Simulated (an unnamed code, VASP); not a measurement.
## TaGe2 in VASP and in the unnamed code

```xyz
3
Lattice="3.4905 0.0000 0.0000 -1.7453 3.0229 0.0000 0.0000 0.0000 30.6451" Properties=species:S:1:pos:R:3 pbc="T T T"
Ta    0.0000    0.0000    9.0000
Ge    1.7453    1.0076   10.6673
Ge    0.0000    2.0153    7.3327
```

Change from the starting cell: species swapped into a sheet of the EuAs2 type.

Alike in both runs: functional PBE; k mesh 6 × 6 × 1; occupations gaussian, width 0.1 eV; no spin polarisation.

The unnamed code relaxed the structure, and its values are those at the end. VASP's run is a single point on that final structure, the one shown.

|  | VASP | unnamed code |
| --- | --- | --- |
| version | VASP 6.6.1 | unnamed code |
| potentials or method | VASP PAW PBE potentials, release 64 (Ta_pv, Ge_d), cutoff 410 eV | scalar-relativistic, plane waves, PAW |
| valence electrons in the cell | 39 | 41 |

|  | VASP | unnamed code | unnamed code less VASP |
| --- | --- | --- | --- |
| gap on the k mesh at the Fermi level (eV) | none | none | - |
| rms of the force components (eV/Å) | 0.007 | 0.002 | -0.0053 |

A gap of «none» marks a metal or a gap that the smearing closes. The functional is the same, so the differences come from potentials, cutoffs and numerics. VASP's potentials hold 39 valence electrons a cell and the unnamed code's 41, so a difference there can come from the potentials and not from the codes. The unnamed code's warnings: slab cell height set, structure snapped to symmetry.

Neither program's run includes spin-orbit coupling.

Run times:

- unnamed code: 88 s of wall time on 1 thread of an Arm Neoverse N1, started by `dft run input.yaml --threads 1 --pin off --max-ram 2048MiB --backend cpu --events-out ev --progress --plain --runs-dir out`.

Each time is that of a single run on a host shared with other jobs, which can slow it. The unnamed code's time covers its whole relaxation, of 7 steps. The unnamed code was a development build.
